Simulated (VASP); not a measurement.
Input of a VASP 6.6.1 run:

File INCAR:

```
  ALGO = Normal
  EDIFF = 1E-6
  ENCUT = 600
  GGA = PS
  GGA_COMPAT = False
  ISIF = 2
  ISMEAR = 0
  LASPH = True
  LCHARG = False
  LREAL = False
  LWAVE = False
  NBANDS = 12
  NELM = 120
  PREC = Accurate
  SIGMA = 0.05
```

Contents of KPOINTS:

```
k-points
0
Gamma
  6 6 6
```

POSCAR

```
H4C
1.0
   -2.4789246809      2.4789246809      2.4789246809
    2.4789246809     -2.4789246809      2.4789246809
    2.4789246809      2.4789246809     -2.4789246809
H C
4 1
Direct
    0.0000000000      0.0000000000      0.7463128700
    0.7463128700      0.0000000000      0.0000000000
    0.0000000000      0.7463128700      0.0000000000
    0.2536871300      0.2536871300      0.2536871300
   -0.0605101079     -0.1210202159     -0.0605101079
```

Potentials or basis: VASP PAW PBE potentials, release 64 (H, C).

Command:

```bash
$ cat potpaw_PBE.64/H/POTCAR potpaw_PBE.64/C/POTCAR > POTCAR
$ mpirun -np 1 vasp_std > vasp.out
```

Q: Estimate the pressure.

A: 10.3 GPa.

Q: What does it give for the largest force?

A: 33.485 eV/Å.

Q: Estimate the band gap on the k mesh.

A: 4.61 eV.

Forces on the atoms (eV/Å):
```
H    -0.741   1.139  -1.959
H    -1.959   1.139  -0.741
H   -12.171  21.743 -12.171
H    -2.336  -1.019  -2.336
C    17.207 -23.002  17.207
```

Caveat: the cell differs from its parent crystal (atom 5 (C) moved by (-0.300, -0.300) A along x and z); the cell stands under pressure; the PAW data sets were made with another functional, which shifts forces and pressure a little. A k mesh can miss the band edges.

Run time: the PBEsol single point behind this (5 atoms in its input) needed 63 s on one MPI rank of AMD EPYC 7R43 (Zen 3). The host was shared, so the time is rough.
